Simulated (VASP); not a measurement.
Here is a VASP 6.6.1 calculation.

The input INCAR:

```
SYSTEM = WS2
  ALGO = Normal
  EDIFF = 1E-6
  ENCUT = 520
  GGA = PS
  ISIF = 2
  ISMEAR = 0
  IVDW = 12
  LASPH = .TRUE.
  LCHARG = .FALSE.
  LREAL = .FALSE.
  LWAVE = .FALSE.
  NBANDS = 20
  NELM = 60
  PREC = Accurate
  SIGMA = 0.05
```

The input KPOINTS:

```
k-points
0
G
  12 12 12
  0 0 0
```

POSCAR

```
WS2
1.0
    1.5837000000      0.9143496213      6.2633000000
   -1.5837000000      0.9143496213      6.2633000000
    0.0000000000     -1.8286992426      6.2633000000
W S
1 2
Direct
    0.9993605138      0.9993605138      0.9993605138
    0.7554704513      0.7554704513      0.7554704513
    0.5764690349      0.5764690349      0.5764690349
```

Potentials or basis: VASP PAW PBE potentials, release 64 (W_sv, S).

The run is started by

```bash
$ cat potpaw_PBE.64/W_sv/POTCAR potpaw_PBE.64/S/POTCAR > POTCAR
$ mpirun -np 1 vasp_std > vasp.out
```

(1) Estimate the band gap on the k mesh.

(2) Estimate the pressure.

## Answers

(1) 0.95 eV (least direct gap 2.03 eV).

(2) -15.6 GPa.

Caveat: the stress differs along the axes, from -23 to -12 GPa; the PAW data sets were made with another functional, which shifts forces and pressure a little; spin-orbit coupling is left out, which moves the levels of the heavy elements.

Cost: the PBEsol+D3(BJ) single point behind this (3 atoms in its input) needed 18 min on one MPI rank of virtual AMD Turin. The host was shared, so the time is rough.
